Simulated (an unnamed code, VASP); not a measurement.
# Ru in VASP and in the unnamed code

POSCAR

```
Ru
1.0
    2.7059477279      0.0000000000      0.0000000000
   -1.3529738639      2.3434194737      0.0000000000
    0.0000000000      0.0000000000      4.2579056513
Ru
2
Direct
    0.3333333333      0.6666666667      0.2500000000
    0.6666666667      0.3333333333      0.7500000000
```

The input INCAR.step1:

```
  PREC = Accurate
  ENCUT = 620
  ISMEAR = -1
  SIGMA = 0.2
  LREAL = False
  LASPH = True
  NELM = 120
  NBANDS = 23
  GGA = PE
  ALGO = Normal
  EDIFF = 1E-5
  LWAVE = True
  LCHARG = False
  GGA_COMPAT = False
```

File INCAR.step2:

```
  PREC = Accurate
  ENCUT = 620
  EDIFF = 1E-6
  ISMEAR = -1
  SIGMA = 0.2
  LREAL = False
  LASPH = True
  NELM = 120
  ALGO = Normal
  ISIF = 2
  LWAVE = False
  LCHARG = False
  METAGGA = R2SCAN
  LMIXTAU = True
  NBANDS = 23
  ISTART = 1
  GGA_COMPAT = False
```

KPOINTS

```
regular mesh
0
Gamma
  13 13 8
```

Input for the unnamed code:

```yaml
crystal:
  lattice:
    - [2.7059477279, 0.0, 0.0]
    - [-1.3529738639, 2.3434194737, 0.0]
    - [0.0, 0.0, 4.2579056513]
  atoms:
    - { symbol: Ru, position: [0.3333333333, 0.6666666667, 0.25] }
    - { symbol: Ru, position: [0.6666666667, 0.3333333333, 0.75] }
hamiltonian:
  xc: r2scan
  pseudopotentials:
    kind: paw
    paw:
      Ru: "pseudopotentials/Ru.paw"
basis:
  ecutwfc: 500
  fft_grid_basis: typed
kpoints:
  mp_grid: { grid: [13, 13, 8], shift: [0, 0, 0] }
magnetization:
  spin_polarized: false
scf:
  occupations: { method: fermi_dirac, width: 0.2 }
  lower_state_search: "off"
output:
  stress: true
  write_density: true
  write_potential: true
  elf: true
  volumetric_format: npy
```

Alike in both runs: task single point; functional r2SCAN; k mesh 13 × 13 × 8; occupations fermi-dirac, width 0.2 eV; no spin polarisation.

|  | VASP | unnamed code |
| --- | --- | --- |
| version | VASP 6.6.1 | unnamed code |
| potentials or method | VASP PAW PBE potentials, release 64 (Ru_sv) | plane waves (500 eV) with PAW, scalar-relativistic |
| plane-wave cutoff (eV) | 620 | 500 |
| valence electrons in the cell | 32 | 32 |

VASP gave:

- pressure (GPa): 0.9
- traceless stress, the component that is largest in VASP (GPa): 0.64

Problem. What did the unnamed code give for the same quantities?

Solution. Pressure (GPa): 0.8; traceless stress, the component that is largest in VASP (GPa): 0.63.

VASP's potentials were made for PBE, not for r2SCAN. With one functional, cell and mesh, what is left measures potentials, basis and numerics.

Run times:

|  | VASP | unnamed code |
| --- | --- | --- |
| wall time | not given | 2 s |
| run on | 1 core | 2 threads |
| processor | Intel Xeon Platinum 8488C (Sapphire Rapids) | Intel Xeon 6975P-C (Granite Rapids) |
| launch command | `mpirun -np 1 vasp_std > vasp.out` | `dft run input.yaml --threads 2 --pin off --max-ram 5120MiB --backend cpu --events-out ev --progress --plain --runs-dir out` |

Each run was timed once on a shared host, so it is rough. A time includes anything else that the run computed. The unnamed code was a development build.
